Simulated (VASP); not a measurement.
Write the native input for VASP 6.6.1 that does the following.

| Item | Value |
| --- | --- |
| Task | single point |
| Functional | LDA |
| Potentials or basis | VASP PAW LDA potentials, release 64 (Cr_pv) |
| Cutoff | 520 eV |
| k mesh | 17 × 17 × 15 |
| Occupations | fermi-dirac, width 0.1 eV |
| Spin | no spin polarisation |
| Dipole correction | no |
| Further INCAR settings | ALGO = Normal; EDIFF = 1e-06; NBANDS = 19 |

The structure of Cr lies in POSCAR:

```
Cr
1.0
   -2.8543900603      2.8549607028      1.1958805613
    2.8549607028     -2.8543900603      1.1958805613
    1.7445991511      1.7445991511     -1.1948354284
Cr
2
Direct
    0.0000206302      0.9999793698      1.0000000000
    0.7499793698      0.2500206302      0.5000000000
```

These files were run (other wordings do the same):

INCAR

```
SYSTEM = Cr
ALGO = Normal ; EDIFF = 1E-6
ENCUT = 520 ; GGA = CA
ISIF = 2 ; ISMEAR = -1
LASPH = .TRUE. ; LCHARG = .FALSE.
LREAL = .FALSE. ; LWAVE = .FALSE.
NBANDS = 19 ; NELM = 80
PREC = Accurate ; SIGMA = 0.1
```

KPOINTS

```
k-points
0
G
  17 17 15
  0 0 0
```

Potentials or basis: VASP PAW LDA potentials, release 64 (Cr_pv).

Command:

```console
$ cat potpaw_LDA.64/Cr_pv/POTCAR > POTCAR
$ mpirun -np 1 vasp_std > vasp.out
```

It gave:

```json
{
  "Pressure": "-18.6 GPa",
  "Band gap on the k mesh": "zero (bands 12 and 13 overlap by 0.89 eV)"
}
```

Caveat: the cell stands under tension; the run has no spin polarisation.

Wall time 15 min on 1 thread of Oxide Virtual Turin-like Processor, on a shared host, peak memory 0.46 GiB.
